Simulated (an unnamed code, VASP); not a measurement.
## One calculation of F, two programs

POSCAR

```
F
1.0
    2.7500000000     -1.6400000000      0.0000000000
    2.7500000000      1.6400000000      0.0000000000
   -1.5347200000      0.0000000000      7.1163900000
F
4
Direct
    0.9680000000      0.6020000000      0.0997000000
    0.3980000000      0.0320000000      0.4003000000
    0.0320000000      0.3980000000      0.9003000000
    0.6020000000      0.9680000000      0.5997000000
```

INCAR.step1

```
PREC = Accurate ; ENCUT = 520
ISMEAR = 0 ; SIGMA = 0.02
LREAL = False ; LASPH = True
NELM = 100 ; NBANDS = 22
GGA = PE ; ALGO = Normal
EDIFF = 1E-4 ; LWAVE = True
LCHARG = False
```

The input INCAR.step2:

```
PREC = Accurate ; ENCUT = 520
EDIFF = 1E-6 ; ISMEAR = 0
SIGMA = 0.02 ; LREAL = False
LASPH = True ; NELM = 100
ALGO = Normal ; ISIF = 2
LWAVE = False ; LCHARG = False
METAGGA = R2SCAN ; LMIXTAU = True
NBANDS = 22 ; ISTART = 1
```

KPOINTS

```
Automatic mesh
0
Gamma
  4 4 2
```

Input for the unnamed code:

```yaml
crystal:
  lattice:
    - [2.75, -1.64, 0.0]
    - [2.75, 1.64, 0.0]
    - [-1.53472, 0.0, 7.11639]
  atoms:
    - { symbol: F, position: [0.968, 0.602, 0.0997] }
    - { symbol: F, position: [0.398, 0.032, 0.4003] }
    - { symbol: F, position: [0.032, 0.398, 0.9003] }
    - { symbol: F, position: [0.602, 0.968, 0.5997] }
basis:
  ecutwfc: 500
kpoints:
  mp_grid: { grid: [4, 4, 2] }
hamiltonian:
  xc: r2scan
scf:
  occupations: { method: gaussian, width: 0.02 }
output:
  forces: true
  stress: true
  eigenvalues: true
```

Alike in both runs: task single point; functional r2SCAN; k mesh 4 × 4 × 2; occupations gaussian, width 0.02 eV; no spin polarisation.

|  | VASP | unnamed code |
| --- | --- | --- |
| version | VASP 6.6.1 | unnamed code |
| potentials or method | VASP PAW PBE potentials, release 64 (F) | scalar-relativistic, plane waves, PAW |
| plane-wave cutoff (eV) | 520 | 500 |
| valence electrons in the cell | 28 | 28 |

|  | VASP | unnamed code | unnamed code less VASP |
| --- | --- | --- | --- |
| gap on the k mesh at the Fermi level (eV) | 2.73 | 2.80 | +0.064 |
| least direct gap on the mesh (eV) | 2.73 | 2.80 | +0.064 |
| pressure (GPa) | -6.5 | -6.7 | -0.25 |
| traceless stress, the component that is largest in VASP (GPa) | -9.42 | -10.86 | -1.443 |
| rms of the force components (eV/Å) | 1.254 | 1.449 | +0.1947 |

VASP's potentials were made for PBE, not for r2SCAN. Atom by atom the forces differ by 0.195 eV/Å (rms over components).

The k mesh is coarse, so the values compare programs but aren't converged.
